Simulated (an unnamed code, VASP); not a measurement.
# Two plane-wave programs on Zr2N

```xyz
6
Lattice="5.4117 0.0642 -0.0106 0.0642 5.3685 0.0171 -0.0065 0.0104 3.3323" Properties=species:S:1:pos:R:3 pbc="T T T"
Zr    1.6714    1.6245    0.0282
Zr    3.8883    3.7360   -0.0039
Zr    4.3556    1.2107    1.6991
Zr    1.1668    4.2866    1.6414
N     0.0066    0.0266   -0.0011
N     2.7386    2.7768    1.6888
```

Change from the starting cell: ecut displaced: 600 eV.

Alike in both runs: task single point; functional r2SCAN; k mesh 6 × 6 × 8; occupations gaussian, width 0.1 eV; no spin polarisation.

|  | VASP | unnamed code |
| --- | --- | --- |
| version | VASP 6.6.1 | unnamed code |
| potentials or method | VASP PAW PBE potentials, release 64 (Zr_sv, N), cutoff 520 eV | scalar-relativistic, plane waves, PAW |
| valence electrons in the cell | 58 | 58 |

VASP gave:

```
gap on the k mesh at the Fermi level (eV)                     : none
pressure (GPa)                                                : 1.0
traceless stress, the component that is largest in VASP (GPa) : -3.61
rms of the force components (eV/Å)                            : 0.540
```

Estimate the unnamed code's values.

gap on the k mesh at the Fermi level (eV): none; pressure (GPa): 0.8; traceless stress, the component that is largest in VASP (GPa): -3.58; rms of the force components (eV/Å): 0.537.

VASP's potentials were made for PBE, not for r2SCAN. Atom by atom the forces differ by 0.005 eV/Å (rms over components). A gap of «none» marks a metal or a gap that the smearing closes. With one functional, cell and mesh, what is left measures potentials, basis and numerics.

How long it took:

- unnamed code: 43 s of wall time on 1 thread of an AMD EPYC 9R45 (Zen 5), started by `dft run input.yaml --threads 1 --pin off --max-ram 2560MiB --backend cpu --events-out ev --progress --plain --runs-dir out`.

Each run was timed once on a shared host, so it is rough. A time includes anything else that the run computed. The unnamed code was a development build. These times show the scale of the cost.
